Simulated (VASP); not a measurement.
# CaO (Fm-3m) in VASP: a series of runs

CaO is run at these levels: PBE; tasks: single point.

Everything below comes from runs of VASP 6.6.1. Logs are shortened: lines on timing, memory, paths and dates and some standing lists are left out, and cuts for length are marked.

### 1 The cell of the first run

It takes space group Fm-3m (No. 225, cubic). The conventional cell has a = 4.972 Å, b = 4.972 Å, c = 4.972 Å, α = 90.00°, β = 90.00°, γ = 90.00°. Within 3.3 Å of Ca (site symmetry m-3m) lie 6 O at 2.49 Å. Within 3.3 Å of O (site symmetry m-3m) lie 6 Ca at 2.49 Å.

### 2 Single point, PBE (15.36 Å³/atom)

The input, INCAR:

```
  PREC = Accurate
  ENCUT = 600
  EDIFF = 1E-6
  ISMEAR = 0
  SIGMA = 0.02
  LREAL = False
  LASPH = True
  NELM = 120
  ALGO = Normal
  ISIF = 2
  LWAVE = False
  LCHARG = True
  GGA = PE
  LELF = True
  LVHAR = True
  NBANDS = 15
  GGA_COMPAT = False
```

The input, KPOINTS:

```
Automatic mesh
0
Gamma
  8 8 8
```

The input, POSCAR:

```
CaO
1.0
    0.0000000000      2.4858298991      2.4858298991
    2.4858298991      0.0000000000      2.4858298991
    2.4858298991      2.4858298991      0.0000000000
Ca O
1 1
Direct
    0.0000000000      0.0000000000      0.0000000000
    0.5000000000      0.5000000000      0.5000000000
```

Potentials or basis: VASP PAW PBE potentials, release 64 (Ca_sv, O).

The run is started by

```console
$ cat potpaw_PBE.64/Ca_sv/POTCAR potpaw_PBE.64/O/POTCAR > POTCAR
$ mpirun -np 1 vasp_std > vasp.out
```

OUTCAR:

```text
PREC = Accurate
   ENCUT = 600
   EDIFF = 1E-6
   ISMEAR = 0
   LREAL = False
   LASPH = True
   NELM = 120
   ISIF = 2
   GGA = PE

 ion  position               nearest neighbor table
   1  0.000  0.000  0.000-   2 2.49   2 2.49   2 2.49   2 2.49   2 2.49   2 2.49
   2  0.500  0.500  0.500-   1 2.49   1 2.49   1 2.49   1 2.49   1 2.49   1 2.49

  LATTYP: Found a face centered cubic cell.
 ALAT       =     4.9716597982

  Lattice vectors:

 A1 = (   0.0000000000,   2.4858298991,   2.4858298991)
 A2 = (   2.4858298991,   0.0000000000,   2.4858298991)
 A3 = (   2.4858298991,   2.4858298991,   0.0000000000)

Analysis of symmetry for initial positions (statically):
=====================================================================
 Subroutine PRICEL returns:
 Original cell was already a primitive cell.

 Routine SETGRP: Setting up the symmetry group for a
 face centered cubic supercell.

 Subroutine GETGRP returns: Found 48 space group operations
 (whereof 48 operations were pure point group operations)
 out of a pool of 48 trial point group operations.

The static configuration has the point symmetry O_h .

Analysis of symmetry for dynamics (positions and initial velocities):
=====================================================================
 Subroutine PRICEL returns:
 Original cell was already a primitive cell.

 Routine SETGRP: Setting up the symmetry group for a
 face centered cubic supercell.

 Subroutine GETGRP returns: Found 48 space group operations
 (whereof 48 operations were pure point group operations)
 out of a pool of 48 trial point group operations.

The dynamic configuration has the point symmetry O_h .

 Subroutine INISYM returns: Found 48 space group operations
 (whereof 48 operations are pure point group operations),
 and found     1 'primitive' translations

----------------------------------------------------------------------------------------

                                     Primitive cell

  volume of cell :      30.7216

  direct lattice vectors                    reciprocal lattice vectors
     0.000000000  2.485829899  2.485829899    -0.201140070  0.201140070  0.201140070
     2.485829899  0.000000000  2.485829899     0.201140070 -0.201140070  0.201140070
     2.485829899  2.485829899  0.000000000     0.201140070  0.201140070 -0.201140070

  length of vectors
     3.515494357  3.515494357  3.515494357     0.348384821  0.348384821  0.348384821

  position of ions in fractional coordinates (direct lattice)
     0.000000000  0.000000000  0.000000000
     0.500000000  0.500000000  0.500000000

  ion indices of the primitive-cell ions
   primitive index   ion index
                 1           1
[... 86 lines left out ...]
   EMIN   =  10.00;   EMAX   =-10.00  energy-range for DOS
   EFERMI =   0.00;   METHOD = LEGACY
   ISMEAR =     0;   SIGMA  =   0.02  broadening in eV -4-tet -1-fermi 0-gaus
   EFERMI_NEDOS =   21; number of points for ismear=-14 and -15
   IALGO  =     38    algorithm
   IMIX   =      4    mixing-type and parameters
     AMIX     =   0.40;   BMIX     =  1.00
     AMIX_MAG =   1.60;   BMIX_MAG =  1.00
  volume/ion in A,a.u.               =      15.36       103.66
  Fermi-wavevector in a.u.,A,eV,Ry     =   1.317144  2.489042 23.604334  1.734870
  Thomas-Fermi vector in A             =   2.447206
   LORBIT       =      0    0 simple, 1 ext, 2 COOP (PROOUT), +10 PAW based schemes
   GGA     = PE    functional components
   LHFCALC =     F    Hartree Fock is set to
   AEXX    =    0.0000 exact exchange contribution
   IVDW    =     0    specifies the selected vdW correction
   LEPSILON=     F    determine dielectric tensor
   LRPA    =     F    only Hartree local field effects (RPA)
 non-spin polarized calculation
 Gauss-broadening in eV      SIGMA  =   0.02
  energy-cutoff  :      600.00
  volume of cell :       30.72
 maximum number of plane-waves:      1036
   NGX = 13   NGY = 13   NGZ = 13

 number of electron      16.0000002 magnetization

 Free energy of the ion-electron system (eV)
  ---------------------------------------------------
  ext. energy  EPLUGINS =         0.00000000
  ---------------------------------------------------
  free energy    TOTEN  =       -12.75247183 eV

  energy without entropy =      -12.75247183  energy(sigma->0) =      -12.75247183

 E-fermi :   1.9429     XC(G=0):  -9.9921

 val. band max:        1.8054652133   @ k =   0.0000   0.0000   0.0000
 cond. band min:       5.4465020004   @ k =   0.5000   0.5000   0.0000
 fundamental gap:      3.6410367871
 Fermi energy:         1.9428786547

 k-point     1 :       0.0000    0.0000    0.0000
  band No.  band energies     occupation
      1     -36.2638      2.00000
      2     -17.0875      2.00000
      3     -17.0875      2.00000
      4     -17.0875      2.00000
      5     -13.5364      2.00000
      6       1.8055      2.00000
      7       1.8055      2.00000
      8       1.8055      2.00000
      9       5.7450      0.00000
     10       7.7674      0.00000
     11       7.7674      0.00000
     12       7.7674      0.00000
     13       9.1026      0.00000
     14       9.1026      0.00000
[... 401 lines left out ...]
      2     -17.6689      2.00000
      3     -17.2562      2.00000
      4     -17.1770      2.00000
      5     -12.8839      2.00000
      6      -0.0894      2.00000
      7       0.7753      2.00000
      8       0.8842      2.00000
      9       8.1524      0.00000
     10       8.2242      0.00000
     11       9.9717      0.00000
     12       9.9981      0.00000
     13      11.2211      0.00000
     14      12.7622      0.00000
     15      14.3435      0.00000

 [... further k-points ...]

------------------------ aborting loop because EDIFF is reached ----------------------------------------

  FORCE on cell =-STRESS in cart. coord.  units (eV):
  Direction    XX          YY          ZZ          XY          YZ          ZX
  --------------------------------------------------------------------------------------
  -------------------------------------------------------------------------------------
  Total       -1.3894562     -1.3894562     -1.3894562      0.0000000      0.0000000      0.0000000
  in kB      -72.4621500    -72.4621500    -72.4621500      0.0000000      0.0000000      0.0000000
  external PRESSURE =     -72.4621500 kB  Pullay stress =       0.0000000 kB

 VOLUME and BASIS-vectors are now :
 -----------------------------------------------------------------------------
  energy-cutoff  :      600.00
  volume of cell :       30.72
      direct lattice vectors                 reciprocal lattice vectors
     0.000000000  2.485829899  2.485829899    -0.201140070  0.201140070  0.201140070
     2.485829899  0.000000000  2.485829899     0.201140070 -0.201140070  0.201140070
     2.485829899  2.485829899  0.000000000     0.201140070  0.201140070 -0.201140070

 POSITION                                       TOTAL-FORCE (eV/Angst)
 -----------------------------------------------------------------------------------
      0.00000      0.00000      0.00000         0.000000      0.000000     -0.000000
      2.48583      2.48583      2.48583        -0.000000     -0.000000      0.000000
 -----------------------------------------------------------------------------------
    total drift:                                0.000000      0.000000      0.000000

  FREE ENERGIE OF THE ION-ELECTRON SYSTEM (eV)
  ---------------------------------------------------
  free  energy   TOTEN  =       -12.7524718329 eV

  energy  without entropy=      -12.7524718329  energy(sigma->0) =      -12.75247183
```

OSZICAR:

```text
N       E                     dE             d eps       ncg     rms          rms(c)
DAV:   1     0.133652985378E+03    0.13365E+03   -0.88755E+03   870   0.120E+03
DAV:   2    -0.865380783011E+01   -0.14231E+03   -0.13400E+03  1080   0.303E+02
DAV:   3    -0.143034453538E+02   -0.56496E+01   -0.56080E+01  1060   0.621E+01
DAV:   4    -0.144714107989E+02   -0.16797E+00   -0.16784E+00  1216   0.922E+00
DAV:   5    -0.144725010946E+02   -0.10903E-02   -0.10900E-02  1039   0.761E-01    0.858E+00
DAV:   6    -0.128593730707E+02    0.16131E+01   -0.56198E+00   940   0.217E+01    0.393E+00
DAV:   7    -0.127562994024E+02    0.10307E+00   -0.45100E-01   947   0.667E+00    0.185E+00
DAV:   8    -0.127527620467E+02    0.35374E-02   -0.82039E-02  1094   0.312E+00    0.399E-01
DAV:   9    -0.127517261189E+02    0.10359E-02   -0.40335E-03   898   0.531E-01    0.120E-01
DAV:  10    -0.127525010340E+02   -0.77492E-03   -0.88493E-04  1024   0.260E-01    0.624E-02
DAV:  11    -0.127524711433E+02    0.29891E-04   -0.50939E-05  1118   0.879E-02    0.653E-03
DAV:  12    -0.127524718048E+02   -0.66151E-06   -0.10680E-05   968   0.295E-02    0.613E-03
DAV:  13    -0.127524718329E+02   -0.28090E-07   -0.53674E-07   827   0.948E-03
   1 F= -.12752472E+02 E0= -.12752472E+02  d E =-.208392E-24
```

stdout:

```text
POSCAR found type information on POSCAR CaO
 POSCAR found :  2 types and       2 ions
 scaLAPACK will be used
 LDA part: xc-table for (Slater+PW92), standard interpolation
 POSCAR, INCAR and KPOINTS ok, starting setup
 FFT: planning ... GRIDC
 FFT: planning ... GRID_SOFT
 FFT: planning ... GRID
 WAVECAR not read
 entering main loop
```

Wall time 15 s (1 thread of Intel Xeon 8481C, shared host); peak memory 0.16 GiB.

Results:

```
Free energy            : -12.7525 eV
Pressure               : -7.2 GPa
Band gap on the k mesh : 3.64 eV (least direct gap 3.94 eV)
```

Levels at points of the mesh, in eV from the valence-band top:
```
           k point  band 5  band 6  band 7  band 8  band 9  band 10  band 11  band 12
(0.00, 0.00, 0.00)  -15.34    0.00    0.00    0.00    3.94     5.96     5.96     5.96
(0.50, 0.00, 0.00)  -14.51   -2.41   -1.02   -1.02    6.58     7.75     7.80     7.80
(0.50, 0.50, 0.00)  -15.11   -1.32   -0.39   -0.39    3.64     7.32     8.32     8.86
```

Caveat: the cell stands under tension. PBE gaps usually lie below the measured ones, often by a third to a half.

### 3 Single point, PBE (14.94 Å³/atom)

This run uses another cell than the first one, of 14.94 Å³/atom.

The input, INCAR:

```
SYSTEM = CaO
ALGO     = Normal         ! electronic algorithm
EDIFF    = 1E-6           ! SCF threshold, eV
ENCUT    = 600            ! plane-wave cutoff, eV
GGA      = PE             ! functional
GGA_COMPAT= .False.      
ISIF     = 2              ! what is computed and relaxed
ISMEAR   = 0              ! smearing method
LASPH    = .True.         ! aspherical terms in the spheres
LCHARG   = .False.        ! write CHGCAR
LREAL    = .False.        ! projectors in reciprocal space
LWAVE    = .False.        ! write WAVECAR
NBANDS   = 15             ! bands
NELM     = 120            ! most SCF steps
PREC     = Accurate       ! precision mode
SIGMA    = 0.02           ! smearing width, eV
```

The input, KPOINTS:

```
k-points
0
Gamma
  8 8 8
  0 0 0
```

The input, POSCAR:

```
CaO
1.0
    0.0000000000      2.4628116337      2.4628116337
    2.4628116337      0.0000000000      2.4628116337
    2.4628116337      2.4628116337      0.0000000000
Ca O
1 1
Direct
    0.0000000000      0.0000000000      0.0000000000
    0.5000000000      0.5000000000      0.5000000000
```

Potentials or basis: VASP PAW PBE potentials, release 64 (Ca_sv, O).

The run is started by

```console
$ cat potpaw_PBE.64/Ca_sv/POTCAR potpaw_PBE.64/O/POTCAR > POTCAR
$ mpirun -np 1 vasp_std > vasp.out
```

It took 9.9 s on 1 thread of Intel Xeon 8481C, shared host; peak memory 0.16 GiB.

Results (log left out):

```yaml
Free_energy: -12.7840 eV
Pressure: -5.1 GPa
Band_gap_on_the_k_mesh: 3.64 eV (least direct gap 4.03 eV)
```

Levels at points of the mesh, in eV from the valence-band top:
```
           k point  band 4  band 5  band 6  band 7  band 8  band 9  band 10  band 11  band 12  band 13
(0.00, 0.00, 0.00)  -18.76  -15.39    0.00    0.00    0.00    4.14     6.04     6.04     6.04     7.42
(0.50, 0.00, 0.00)  -18.80  -14.47   -2.47   -1.07   -1.07    6.71     7.95     7.95     7.95     9.82
(0.50, 0.50, 0.00)  -18.94  -15.16   -1.32   -0.38   -0.38    3.64     7.51     8.47     9.04     9.04
```

Caveat: the cell stands under tension. A k mesh can miss the band edges.

### 4 Single point, PBE (13.25 Å³/atom)

This run uses another cell than the first one, of 13.25 Å³/atom.

The input, INCAR:

```
SYSTEM = CaO
ALGO = Normal ; EDIFF = 1E-6
ENCUT = 600 ; GGA = PE
GGA_COMPAT = .False. ; ISIF = 2
ISMEAR = 0 ; LASPH = .True.
LCHARG = .False. ; LREAL = .False.
LWAVE = .False. ; NBANDS = 15
NELM = 120 ; PREC = Accurate
SIGMA = 0.02
```

KPOINTS is that of step 3.

The input, POSCAR:

```
CaO
1.0
    0.0000000000      2.3661295854      2.3661295854
    2.3661295854      0.0000000000      2.3661295854
    2.3661295854      2.3661295854      0.0000000000
Ca O
1 1
Direct
    0.0000000000      0.0000000000      0.0000000000
    0.5000000000      0.5000000000      0.5000000000
```

The run is started by

```console
$ cat potpaw_PBE.64/Ca_sv/POTCAR potpaw_PBE.64/O/POTCAR > POTCAR
$ mpirun -np 1 vasp_std > vasp.out
```

It took 14 s on 1 thread of Intel Xeon 8481C, shared host; peak memory 0.16 GiB.

The run converged. Its results:

```
Free energy            : -12.7622 eV
Pressure               : 8.0 GPa
Band gap on the k mesh : 3.62 eV (least direct gap 3.98 eV)
```

Levels at points of the mesh, in eV from the valence-band top:
| k point | band 4 | band 5 | band 6 | band 7 | band 8 | band 9 | band 10 | band 11 | band 12 | band 13 |
| --- | --- | --- | --- | --- | --- | --- | --- | --- | --- | --- |
| (0.00, 0.00, 0.00) | -18.18 | -15.62 | 0.00 | 0.00 | 0.00 | 5.10 | 6.34 | 6.34 | 6.34 | 7.92 |
| (0.50, 0.00, 0.00) | -18.24 | -14.22 | -2.75 | -1.30 | -1.30 | 7.27 | 8.61 | 8.61 | 8.87 | 10.82 |
| (0.50, 0.50, 0.00) | -18.44 | -15.39 | -1.28 | -0.36 | -0.36 | 3.62 | 8.40 | 9.16 | 9.85 | 9.85 |

Caveat: the cell stands under pressure.

### 5 Summary

| cell | gap on the mesh (eV) | pressure (GPa) |
| --- | --- | --- |
| a = 3.515 Å, angles 60.0°, 2 atoms | 3.64 | -7.2 |
| a = 3.483 Å, angles 60.0°, 2 atoms | 3.64 | -5.1 |
| a = 3.346 Å, angles 60.0°, 2 atoms | 3.62 | 8.0 |

Alike in all rows: task single point; level PBE; potentials or basis VASP PAW PBE potentials, release 64 (Ca_sv, O); no spin polarisation; k mesh 8 × 8 × 8; cutoff (eV) 600; smearing gaussian 0.02 eV.

Caveats: the cell stands under tension (at least some runs); the cell stands under pressure (at least some runs).

Total energies depend on the potentials used, so only differences within one code and one set of settings carry meaning.
